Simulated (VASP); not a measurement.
## Li2SN2: single point with RPBE

The system is Li2SN2.

```
CELL_PARAMETERS angstrom
0.00000 4.05000 0.00000
4.05000 0.00000 0.00000
2.02500 2.02500 -4.76070
ATOMIC_POSITIONS crystal
N 0.14190 0.14190 0.71620
N 0.85810 0.85810 0.28380
S 0.00000 0.00000 0.00000
Li 0.75000 0.25000 0.50000
Li 0.25000 0.75000 0.50000
```

* Program: VASP 6.6.1
* Task: single point
* Functional: RPBE
* Potentials or basis: VASP PAW PBE potentials, release 64 (N, S, Li_sv)
* Cutoff: 750 eV
* k mesh: 5 × 5 × 5
* Occupations: fermi-dirac, width 0.1 eV
* Spin: no spin polarisation
* Dipole correction: no
* Further INCAR settings: ALGO = Normal; EDIFF = 1e-06; NBANDS = 19

- Pressure: 23.0 GPa
- Largest force: 13.544 eV/Å
- Band gap on the k mesh: 1.00 eV (least direct gap 1.01 eV)

Forces on the atoms (eV/Å):
```
N     0.000   0.000  13.544
N     0.000   0.000 -13.544
S     0.000   0.000   0.000
Li    0.000   0.000   0.000
Li    0.000   0.000   0.000
```

Stress tensor (GPa, compression positive):
```
-0.26  0.00  0.00
 0.00 -0.26  0.00
 0.00  0.00 69.63
```

Levels at points of the mesh, in eV from the valence-band top:
```
           k point  band 8  band 9  band 10  band 11  band 12  band 13  band 14  band 15
(0.00, 0.00, 0.00)   -6.82   -5.43    -5.43    -2.24     2.22     2.22     3.05     3.75
```

Wall time 66 s on 1 thread of Intel Xeon 8481C (shared host), peak memory 0.25 GiB.

Caveat: the stress differs along the axes, from -0 to 70 GPa; the PAW data sets were made with another functional, which shifts forces and pressure a little. A k mesh can miss the band edges.
